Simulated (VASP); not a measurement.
# Fe in VASP: single point with LDA

Aim: the single point of Fe with LDA.

Everything below comes from runs of VASP 6.6.1. Logs are shortened: lines on timing, memory, paths and dates and some standing lists are left out, and cuts for length are marked.

## Step 1: The cell of the first run

The cell holds a single atom in a box, 1 atom: a = 14.000 Å, b = 14.400 Å, c = 14.800 Å, α = 90.00°, β = 90.00°, γ = 90.00°.

## Step 2: Single point, LDA, collinear spin, ferromagnetic start

INCAR

```
SYSTEM = Fe
PREC     = Accurate       ! precision mode
ENCUT    = 520            ! plane-wave cutoff, eV
EDIFF    = 1E-6           ! SCF threshold, eV
ISMEAR   = -1             ! smearing method
SIGMA    = 0.01           ! smearing width, eV
LREAL    = .False.        ! projectors in reciprocal space
LASPH    = .True.         ! aspherical terms in the spheres
NELM     = 200            ! most SCF steps
ALGO     = Normal         ! electronic algorithm
ISIF     = 2              ! what is computed and relaxed
LWAVE    = .False.        ! write WAVECAR
LCHARG   = .True.         ! write CHGCAR
ISPIN    = 2              ! spin polarisation
MAGMOM   = 6              ! initial moments
LORBIT   = 11             ! projections on sites
LMAXMIX  = 4              ! l up to which the mixer works
LELF     = .True.         ! ELF
LVHAR    = .True.       
NBANDS   = 14             ! bands
ISYM     = 0            
GGA_COMPAT= .False.
```

KPOINTS

```
Automatic mesh
0
Gamma
  1 1 1
  0 0 0
```

POSCAR

```
Fe
1.0
   14.0000000000      0.0000000000      0.0000000000
    0.0000000000     14.4000000000      0.0000000000
    0.0000000000      0.0000000000     14.8000000000
Fe
1
Direct
    0.5000000000      0.5000000000      0.5000000000
```

Potentials or basis: VASP PAW LDA potentials, release 64 (Fe).

Command:

```bash
cat potpaw_LDA.64/Fe/POTCAR > POTCAR
mpirun -np 1 vasp_gam > vasp.out
```

OUTCAR:

```text
SYSTEM = Fe
   PREC = Accurate
   ENCUT = 520
   EDIFF = 1E-6
   ISMEAR = -1
   LREAL = .False.
   LASPH = .True.
   NELM = 200
   ISIF = 2
   ISPIN = 2
   LORBIT = 11
   ISYM = 0

 ion  position               nearest neighbor table
   1  0.500  0.500  0.500-

IMPORTANT INFORMATION: All symmetrisations will be switched off!
NOSYMM: (Re-)initialisation of all symmetry stuff for point group C_1.

----------------------------------------------------------------------------------------

                                     Primitive cell

  volume of cell :    2983.6800

  direct lattice vectors                    reciprocal lattice vectors
    14.000000000  0.000000000  0.000000000     0.071428571  0.000000000  0.000000000
     0.000000000 14.400000000  0.000000000     0.000000000  0.069444444  0.000000000
     0.000000000  0.000000000 14.800000000     0.000000000  0.000000000  0.067567568

  length of vectors
    14.000000000 14.400000000 14.800000000     0.071428571  0.069444444  0.067567568

  position of ions in fractional coordinates (direct lattice)
     0.500000000  0.500000000  0.500000000

  ion indices of the primitive-cell ions
   primitive index   ion index
                 1           1

----------------------------------------------------------------------------------------

 KPOINTS: Automatic mesh

Automatic generation of k-mesh.
 Grid dimensions read from file:
 generate k-points for:    1    1    1

 Generating k-lattice:

  Cartesian coordinates                     Fractional coordinates (reciprocal lattice)
     0.071428571  0.000000000  0.000000000     1.000000000  0.000000000  0.000000000
     0.000000000  0.069444444  0.000000000     0.000000000  1.000000000  0.000000000
     0.000000000  0.000000000  0.067567568     0.000000000  0.000000000  1.000000000

  Length of vectors
     0.071428571  0.069444444  0.067567568

  Shift w.r.t. Gamma in fractional coordinates (k-lattice)
     0.000000000  0.000000000  0.000000000

 Subroutine IBZKPT returns following result:
 ===========================================

 Found      1 irreducible k-points:

 Following reciprocal coordinates:
            Coordinates               Weight
  0.000000  0.000000  0.000000      1.000000
   k-points           NKPTS =      1   k-points in BZ     NKDIM =      1   number of bands    NBANDS=     14
   number of dos      NEDOS =    301   number of ions     NIONS =      1
   total plane-waves  NPLWV = ******
   dimension x,y,z NGX =   108 NGY =  108 NGZ =  112
   dimension x,y,z NGXF=   216 NGYF=  216 NGZF=  224
   ions per type =               1
   NGX,Y,Z   is equivalent  to a cutoff of  12.82, 12.47, 12.58 a.u.
   NGXF,Y,Z  is equivalent  to a cutoff of  25.65, 24.94, 25.16 a.u.
 SYSTEM =  Fe
   PREC   = accura    normal or accurate (medium, high low for compatibility)
   ISTART =      0    job   : 0-new  1-cont  2-samecut
   ICHARG =      2    charge: 1-file 2-atom 10-const
   ISPIN  =      2    spin polarized calculation?
   LNONCOLLINEAR =      F non collinear calculations
   LSORBIT =      F    spin-orbit coupling
   LASPH  =      T    aspherical Exc in radial PAW
   ENCUT  =  520.0 eV  38.22 Ry    6.18 a.u.  26.03 26.77 27.52*2*pi/ulx,y,z
   NELM   =    200;   NELMIN=  2; NELMDL= -5     # of ELM steps
   EDIFF  = 0.1E-05   stopping-criterion for ELM
   LREAL  =      F    real-space projection
   EDIFFG = 0.1E-04   stopping-criterion for IOM
   NSW    =      0    number of steps for IOM
   IBRION =     -1    ionic relax: 0-MD 1-quasi-New 2-CG
   NFREE  =      0    steps in history (QN), initial steepest desc. (CG)
   ISIF   =      2    stress and relaxation
   ISYM   =      0    0-nonsym 1-usesym 2-fastsym
   POTIM  = 0.5000    time-step for ionic-motion
   TEBEG  =    0.0;   TEEND  =   0.0 temperature during run
   PSTRESS=    0.0 pullay stress
   NELECT =       8.0000    total number of electrons
   NUPDOWN=      -1.0000    fix difference up-down
   EMIN   =  10.00;   EMAX   =-10.00  energy-range for DOS
   EFERMI =   0.00;   METHOD = LEGACY
   ISMEAR =    -1;   SIGMA  =   0.01  broadening in eV -4-tet -1-fermi 0-gaus
   EFERMI_NEDOS =   21; number of points for ismear=-14 and -15
   IALGO  =     38    algorithm
   IMIX   =      4    mixing-type and parameters
     AMIX     =   0.40;   BMIX     =  1.00
     AMIX_MAG =   1.60;   BMIX_MAG =  1.00
  volume/ion in A,a.u.               =    2983.68     20134.87
  Fermi-wavevector in a.u.,A,eV,Ry     =   0.227433  0.429787  0.703774  0.051726
  Thomas-Fermi vector in A             =   1.016906
   LORBIT       =     11    0 simple, 1 ext, 2 COOP (PROOUT), +10 PAW based schemes
   GGA     = CA    functional components
   LHFCALC =     F    Hartree Fock is set to
   AEXX    =    0.0000 exact exchange contribution
   IVDW    =     0    specifies the selected vdW correction
   LEPSILON=     F    determine dielectric tensor
   LRPA    =     F    only Hartree local field effects (RPA)
 spin polarized calculation
  energy-cutoff  :      520.00
  volume of cell :     2983.68
 maximum number of plane-waves:     40220
 NGX is ok and might be reduce to   108

 number of electron       8.0000003 magnetization       4.0334628

 Free energy of the ion-electron system (eV)
  ---------------------------------------------------
  ext. energy  EPLUGINS =         0.00000000
  ---------------------------------------------------
  free energy    TOTEN  =        -2.73298562 eV

  energy without entropy =       -2.72103240  energy(sigma->0) =       -2.72700901

 E-fermi :  -4.3296     XC(G=0):  -0.3554

 val. band max:       -4.3388387728   @ k =   0.0000   0.0000   0.0000
 cond. band min:      -4.3202905092   @ k =   0.0000   0.0000   0.0000
 fundamental gap:      0.0185482636
 Fermi energy:        -4.3295565728

 spin component 1

 k-point     1 :       0.0000    0.0000    0.0000
  band No.  band energies     occupation
      1      -7.4283      1.00000
      2      -7.4239      1.00000
      3      -7.3417      1.00000
      4      -6.9220      1.00000
      5      -6.7628      1.00000
      6      -5.3064      1.00000
      7      -1.4614      0.00000
      8      -1.2738      0.00000
      9      -1.2570      0.00000
     10      -0.1112      0.00000
     11       0.5210      0.00000
     12       0.6337      0.00000
     13       0.6584      0.00000
     14       0.6741      0.00000
 Fermi energy:        -4.3295565728

 spin component 2

 k-point     1 :       0.0000    0.0000    0.0000
  band No.  band energies     occupation
      1      -4.4098      0.99967
      2      -4.3388      0.71671
      3      -4.3203      0.28361
      4      -4.0419      0.00000
      5      -4.0304      0.00000
      6      -4.0126      0.00000
      7      -0.8962      0.00000
      8      -0.8949      0.00000
      9      -0.8660      0.00000
     10      -0.0725      0.00000
     11       0.5513      0.00000
     12       0.6663      0.00000
     13       0.6932      0.00000
     14       0.7133      0.00000

------------------------ aborting loop because EDIFF is reached ----------------------------------------

  FORCE on cell =-STRESS in cart. coord.  units (eV):
  Direction    XX          YY          ZZ          XY          YZ          ZX
  --------------------------------------------------------------------------------------
  -------------------------------------------------------------------------------------
  Total       -0.0064483     -0.1030464     -0.0840400      0.0118797      0.0072034     -0.0505357
  in kB       -0.0034626     -0.0553339     -0.0451278      0.0063791      0.0038681     -0.0271367
  external PRESSURE =      -0.0346414 kB  Pullay stress =       0.0000000 kB

 VOLUME and BASIS-vectors are now :
 -----------------------------------------------------------------------------
  energy-cutoff  :      520.00
  volume of cell :     2983.68
      direct lattice vectors                 reciprocal lattice vectors
    14.000000000  0.000000000  0.000000000     0.071428571  0.000000000  0.000000000
     0.000000000 14.400000000  0.000000000     0.000000000  0.069444444  0.000000000
     0.000000000  0.000000000 14.800000000     0.000000000  0.000000000  0.067567568

 POSITION                                       TOTAL-FORCE (eV/Angst)
 -----------------------------------------------------------------------------------
      7.00000      7.20000      7.40000         0.000000     -0.000001      0.000001
 -----------------------------------------------------------------------------------
    total drift:                                0.000000     -0.000001      0.000001

  FREE ENERGIE OF THE ION-ELECTRON SYSTEM (eV)
  ---------------------------------------------------
  free  energy   TOTEN  =        -2.7329856166 eV

  energy  without entropy=       -2.7210324031  energy(sigma->0) =       -2.72700901

 total charge

# of ion       s       p       d       tot
------------------------------------------
    1        0.538   0.000   5.975   6.513

 magnetization (x)

# of ion       s       p       d       tot
------------------------------------------
    1        0.172  -0.000   3.389   3.561
```

Run time: 13 min. Hardware: 1 thread of Intel Xeon 8481C, shared host; peak memory 1.7 GiB.

Results:

```
Free energy                                           : -2.7330 eV
Pressure                                              : 0.0 GPa
Band gap on the k mesh                                : 0.02 eV
Net moment                                            : 4.03 μB per cell
Site moments                                          : Fe +3.56 μB
Valence electrons inside the program's atomic spheres : Fe 6.51
```
